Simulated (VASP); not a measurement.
# C in VASP: single point with PBEsol+D3(BJ)

Aim: the single point of C with PBEsol+D3(BJ).

Program: VASP 6.6.1. These are calculated values, not measurements. Logs are shortened: lines on timing, memory, paths and dates and some standing lists are left out, and cuts for length are marked.

## (1) The cell of the first run

The cell holds a sheet with vacuum, 2 atoms: a = 2.459 Å, b = 2.459 Å, c = 23.800 Å, α = 90.00°, β = 90.00°, γ = 120.00°.

## (2) Single point, PBEsol+D3(BJ)

INCAR

```
SYSTEM = C
PREC = Accurate
ENCUT = 520
EDIFF = 1E-6
ISMEAR = 0
SIGMA = 0.03
LREAL = .False.
LASPH = .True.
NELM = 120
ALGO = Normal
ISIF = 2
LWAVE = .False.
LCHARG = .True.
LDIPOL = .True.
IDIPOL = 3
DIPOL = 0.5 0.5 0.294
GGA = PS
IVDW = 12
LELF = .True.
LVHAR = .True.
LVACPOTAV = .True.
NBANDS = 11
GGA_COMPAT = .False.
NELMDL = -8
```

KPOINTS

```
Automatic mesh
0
Gamma
  18 18 1
  0 0 0
```

POSCAR

```
C
1.0
    2.4585560174      0.0000000000      0.0000000000
   -1.2292780087      2.1291719677      0.0000000000
    0.0000000000      0.0000000000     23.8000000000
C
2
Direct
    0.3333333333      0.6666666667      0.2941176471
    0.6666666667      0.3333333333      0.2941176471
```

Potentials or basis: VASP PAW PBE potentials, release 64 (C).

Launch:

```bash
$ cat potpaw_PBE.64/C/POTCAR > POTCAR
$ mpirun -np 1 vasp_std > vasp.out
```

OUTCAR:

```text
SYSTEM = C
   PREC = Accurate
   ENCUT = 520
   EDIFF = 1E-6
   ISMEAR = 0
   LREAL = .False.
   LASPH = .True.
   NELM = 120
   ISIF = 2
   GGA = PS
   IVDW = 12
   NELMDL = -8
 IVDW          = 12

 ion  position               nearest neighbor table
   1  0.333  0.667  0.294-   2 1.42   2 1.42   2 1.42
   2  0.667  0.333  0.294-   1 1.42   1 1.42   1 1.42

  LATTYP: Found a hexagonal cell.
 ALAT       =     2.4585560174
 C/A-ratio  =     9.6804790420

  Lattice vectors:

 A1 = (   2.4585560174,   0.0000000000,   0.0000000000)
 A2 = (  -1.2292780087,   2.1291719677,   0.0000000000)
 A3 = (   0.0000000000,   0.0000000000,  23.8000000000)

Analysis of symmetry for initial positions (statically):
=====================================================================
 Subroutine PRICEL returns:
 Original cell was already a primitive cell.

 Routine SETGRP: Setting up the symmetry group for a
 hexagonal supercell.

 Subroutine GETGRP returns: Found 24 space group operations
 (whereof 12 operations were pure point group operations)
 out of a pool of 24 trial point group operations.

The static configuration has the point symmetry C_6v.
 The point group associated with its full space group is D_6h.

Analysis of symmetry for dynamics (positions and initial velocities):
=====================================================================
 Subroutine PRICEL returns:
 Original cell was already a primitive cell.

 Routine SETGRP: Setting up the symmetry group for a
 hexagonal supercell.

 Subroutine GETGRP returns: Found 24 space group operations
 (whereof 12 operations were pure point group operations)
 out of a pool of 24 trial point group operations.

The dynamic configuration has the point symmetry C_6v.
 The point group associated with its full space group is D_6h.

 Subroutine INISYM returns: Found 24 space group operations
 (whereof 12 operations are pure point group operations),
 and found     1 'primitive' translations

----------------------------------------------------------------------------------------

                                     Primitive cell

  volume of cell :     124.5856

  direct lattice vectors                    reciprocal lattice vectors
     2.458556017  0.000000000  0.000000000     0.406742817  0.234833075  0.000000000
    -1.229278009  2.129171968  0.000000000     0.000000000  0.469666150  0.000000000
     0.000000000  0.000000000 23.800000000     0.000000000  0.000000000  0.042016807

  length of vectors
     2.458556017  2.458556017 23.800000000     0.469666150  0.469666150  0.042016807

  position of ions in fractional coordinates (direct lattice)
     0.333333333  0.666666667  0.294117647
     0.666666667  0.333333333  0.294117647

  ion indices of the primitive-cell ions
   primitive index   ion index
                 1           1
                 2           2

----------------------------------------------------------------------------------------

 KPOINTS: Automatic mesh

Automatic generation of k-mesh.
 Grid dimensions read from file:
 generate k-points for:   18   18    1

 Generating k-lattice:

  Cartesian coordinates                     Fractional coordinates (reciprocal lattice)
     0.022596823  0.013046282  0.000000000     0.055555556  0.000000000  0.000000000
     0.000000000  0.026092564  0.000000000     0.000000000  0.055555556  0.000000000
     0.000000000  0.000000000  0.042016807     0.000000000  0.000000000  1.000000000

  Length of vectors
     0.026092564  0.026092564  0.042016807

  Shift w.r.t. Gamma in fractional coordinates (k-lattice)
     0.000000000  0.000000000  0.000000000

 Subroutine IBZKPT returns following result:
 ===========================================

 Found     37 irreducible k-points:

 Following reciprocal coordinates:
            Coordinates               Weight
  0.000000  0.000000  0.000000      1.000000
  0.055556 -0.000000  0.000000      6.000000
  0.111111 -0.000000  0.000000      6.000000
  0.166667  0.000000  0.000000      6.000000
  0.222222 -0.000000  0.000000      6.000000
  0.277778 -0.000000  0.000000      6.000000
[... 16 lines left out ...]
  0.333333  0.111111  0.000000     12.000000
  0.388889  0.111111  0.000000     12.000000
 [... further k-points ...]
   k-points           NKPTS =     37   k-points in BZ     NKDIM =     37   number of bands    NBANDS=     11
   number of dos      NEDOS =    301   number of ions     NIONS =      2
   total plane-waves  NPLWV =  58320
   dimension x,y,z NGX =    18 NGY =   18 NGZ =  180
   dimension x,y,z NGXF=    36 NGYF=   36 NGZF=  360
   ions per type =               2
   NGX,Y,Z   is equivalent  to a cutoff of  12.17, 12.17, 12.57 a.u.
   NGXF,Y,Z  is equivalent  to a cutoff of  24.34, 24.34, 25.15 a.u.
 SYSTEM =  C
   PREC   = accura    normal or accurate (medium, high low for compatibility)
   ISTART =      0    job   : 0-new  1-cont  2-samecut
   ICHARG =      2    charge: 1-file 2-atom 10-const
   ISPIN  =      1    spin polarized calculation?
   LNONCOLLINEAR =      F non collinear calculations
   LSORBIT =      F    spin-orbit coupling
   LASPH  =      T    aspherical Exc in radial PAW
   ENCUT  =  520.0 eV  38.22 Ry    6.18 a.u.   4.57  4.57 44.25*2*pi/ulx,y,z
   NELM   =    120;   NELMIN=  2; NELMDL= -8     # of ELM steps
   EDIFF  = 0.1E-05   stopping-criterion for ELM
   LREAL  =      F    real-space projection
   EDIFFG = 0.1E-04   stopping-criterion for IOM
   NSW    =      0    number of steps for IOM
   IBRION =     -1    ionic relax: 0-MD 1-quasi-New 2-CG
   NFREE  =      0    steps in history (QN), initial steepest desc. (CG)
   ISIF   =      2    stress and relaxation
   ISYM   =      2    0-nonsym 1-usesym 2-fastsym
   POTIM  = 0.5000    time-step for ionic-motion
   TEBEG  =    0.0;   TEEND  =   0.0 temperature during run
   PSTRESS=    0.0 pullay stress
   NELECT =       8.0000    total number of electrons
   NUPDOWN=      -1.0000    fix difference up-down
   EMIN   =  10.00;   EMAX   =-10.00  energy-range for DOS
   EFERMI =   0.00;   METHOD = LEGACY
   ISMEAR =     0;   SIGMA  =   0.03  broadening in eV -4-tet -1-fermi 0-gaus
   EFERMI_NEDOS =   21; number of points for ismear=-14 and -15
   IALGO  =     38    algorithm
   IMIX   =      4    mixing-type and parameters
     AMIX     =   0.40;   BMIX     =  1.00
     AMIX_MAG =   1.60;   BMIX_MAG =  1.00
  volume/ion in A,a.u.               =      62.29       420.37
  Fermi-wavevector in a.u.,A,eV,Ry     =   0.655565  1.238838  5.847309  0.429765
  Thomas-Fermi vector in A             =   1.726480
   LORBIT       =      0    0 simple, 1 ext, 2 COOP (PROOUT), +10 PAW based schemes
   GGA     = PS    functional components
   LHFCALC =     F    Hartree Fock is set to
   AEXX    =    0.0000 exact exchange contribution
   IVDW    =    12    specifies the selected vdW correction
   LEPSILON=     F    determine dielectric tensor
   LRPA    =     F    only Hartree local field effects (RPA)
 non-spin polarized calculation
 Gauss-broadening in eV      SIGMA  =   0.03
  energy-cutoff  :      520.00
  volume of cell :      124.59
 maximum number of plane-waves:      3406
   NGX =  9   NGY =  9   NGZ = 89

 dipolmoment           0.000000      0.000000     -0.000000 electrons x Angstroem

 number of electron       7.9999997 magnetization

 dipolmoment           0.000000      0.000000      0.000002 electrons x Angstroem

 Free energy of the ion-electron system (eV)
  ---------------------------------------------------
  ext. energy  EPLUGINS =         0.00000000
  ---------------------------------------------------
  free energy    TOTEN  =       -19.28207963 eV

  energy without entropy =      -19.28187067  energy(sigma->0) =      -19.28197515

 E-fermi :  -3.0339     XC(G=0):  -1.8289

 val. band max:       -3.0339368207   @ k =   0.3333   0.3333   0.0000
 cond. band min:      -3.0339368157   @ k =   0.3333   0.3333   0.0000
 fundamental gap:      0.0000000051
 Fermi energy:        -3.0339368181

 k-point     1 :       0.0000    0.0000    0.0000
  band No.  band energies     occupation
      1     -22.5908      2.00000
      2     -10.7439      2.00000
      3      -6.0367      2.00000
      4      -6.0367      2.00000
      5       0.3420      0.00000
      6       1.1172      0.00000
      7       1.3453      0.00000
      8       1.9500      0.00000
      9       2.2831      0.00000
     10       3.4048      0.00000
     11       3.8362      0.00000

 k-point     2 :       0.0556   -0.0000    0.0000
  band No.  band energies     occupation
      1     -22.5175      2.00000
      2     -10.6558      2.00000
      3      -6.3353      2.00000
      4      -6.1960      2.00000
      5       0.4413      0.00000
      6       1.2184      0.00000
      7       1.4475      0.00000
      8       2.0516      0.00000
      9       2.3845      0.00000
     10       3.5057      0.00000
     11       3.9363      0.00000

 k-point     3 :       0.1111   -0.0000    0.0000
  band No.  band energies     occupation
      1     -22.2977      2.00000
      2     -10.3927      2.00000
      3      -7.1558      2.00000
      4      -6.6185      2.00000
      5       0.7394      0.00000
      6       1.5215      0.00000
      7       1.7542      0.00000
      8       2.3561      0.00000
      9       2.6888      0.00000
     10       3.8082      0.00000
     11       4.2365      0.00000
[... 267 lines left out ...]
 k-point    23 :       0.3333    0.1111    0.0000
  band No.  band energies     occupation
      1     -18.8713      2.00000
      2     -13.9535      2.00000
      3     -10.0658      2.00000
      4      -6.5035      2.00000
      5       0.3022      0.00000
      6       5.4505      0.00000
      7       5.8236      0.00000
      8       6.3196      0.00000
      9       6.6621      0.00000
     10       7.1998      0.00000
     11       7.5610      0.00000

 k-point    24 :       0.3889    0.1111    0.0000
  band No.  band energies     occupation
      1     -17.8665      2.00000
      2     -15.2592      2.00000
      3     -10.2914      2.00000
      4      -5.5928      2.00000
      5      -0.9021      0.00000
      6       5.6724      0.00000
      7       6.9499      0.00000
      8       7.7533      0.00000
      9       8.1939      0.00000
     10       8.6778      0.00000
     11       9.0725      0.00000

 [... further k-points ...]

------------------------ aborting loop because EDIFF is reached ----------------------------------------

 Edisp (eV)   -0.09822

 E8    (eV) :    -0.0505

  FORCE on cell =-STRESS in cart. coord.  units (eV):
  Direction    XX          YY          ZZ          XY          YZ          ZX
  --------------------------------------------------------------------------------------
  -------------------------------------------------------------------------------------
  Total       0.11220     0.11220    -0.01065    -0.00000    -0.00000     0.00000
  in kB       1.44284     1.44284    -0.13690    -0.00000    -0.00000     0.00000
  external pressure =        0.92 kB  Pullay stress =        0.00 kB

 VOLUME and BASIS-vectors are now :
 -----------------------------------------------------------------------------
  energy-cutoff  :      520.00
  volume of cell :      124.59
      direct lattice vectors                 reciprocal lattice vectors
     2.458556017  0.000000000  0.000000000     0.406742817  0.234833075  0.000000000
    -1.229278009  2.129171968  0.000000000     0.000000000  0.469666150  0.000000000
     0.000000000  0.000000000 23.800000000     0.000000000  0.000000000  0.042016807

 POSITION                                       TOTAL-FORCE (eV/Angst)
 -----------------------------------------------------------------------------------
     -0.00000      1.41945      7.00000        -0.000000     -0.000000      0.000000
      1.22928      0.70972      7.00000         0.000000      0.000000      0.000000
 -----------------------------------------------------------------------------------
    total drift:                                0.000000      0.000000      0.000019

  FREE ENERGIE OF THE ION-ELECTRON SYSTEM (eV)
  ---------------------------------------------------
  free  energy   TOTEN  =       -19.3802959989 eV

  energy  without entropy=      -19.3800870398  energy(sigma->0) =      -19.38019152

 vacuum level on the upper side and lower side of the slab         1.271         1.271
```

Run time: 94 s. Hardware: 1 thread of Intel Xeon (Emerald Rapids), shared host; peak memory 0.24 GiB.

What came out:

* Free energy: -19.3803 eV
* Band gap on the k mesh: zero (filled and empty bands touch)
* Dispersion energy per atom: -0.049 eV

Caveat: the PAW data sets were made with another functional, which shifts forces and pressure a little.
